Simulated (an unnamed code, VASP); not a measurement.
## Cd3HgO4: VASP beside the unnamed code

```
Cd Hg O
1.0
     4.80896    0.00000    0.00000
     0.00000    4.80896    0.00000
     0.00000    0.00000    4.80896
Cd Hg O
3 1 4
Direct
  0.50000 0.00000 0.50000
  0.50000 0.50000 0.00000
  0.00000 0.50000 0.50000
  0.00000 0.00000 0.00000
  0.00000 0.50000 0.00000
  0.50000 0.50000 0.50000
  0.00000 0.00000 0.50000
  0.50000 0.00000 0.00000
```

Alike in both runs: task single point; functional r2SCAN; k mesh 8 × 8 × 8; occupations gaussian, width 0.1 eV; no spin polarisation.

|  | VASP | unnamed code |
| --- | --- | --- |
| version | VASP 6.6.1 | unnamed code |
| potentials or method | VASP PAW PBE potentials, release 64 (Cd, Hg, O) | scalar-relativistic, plane waves, PAW |
| plane-wave cutoff (eV) | 520 | 500 |
| valence electrons in the cell | 72 | 104 |

The unnamed code gave:

- gap on the k mesh at the Fermi level (eV): none
- pressure (GPa): -5.1

Which values does VASP return?

gap on the k mesh at the Fermi level (eV): none; pressure (GPa): -3.7.

VASP's potentials were made for PBE, not for r2SCAN. A gap of «none» marks a metal or a gap that the smearing closes. VASP's potentials hold 72 valence electrons a cell and the unnamed code's 104, so a difference there can come from the potentials and not from the codes.

Spin-orbit coupling is off throughout.

Time and hardware:

- unnamed code: 20 s of wall time on 4 threads of an Intel Xeon 6975P-C (Granite Rapids), started by `dft run input.yaml --threads 4 --pin off --max-ram 8192MiB --backend cpu --events-out ev --progress --plain --runs-dir out`.

Each run was timed once on a host shared with other jobs, which can slow it. A time includes anything else that the run computed. The unnamed code was a development build. These times show the scale of the cost.
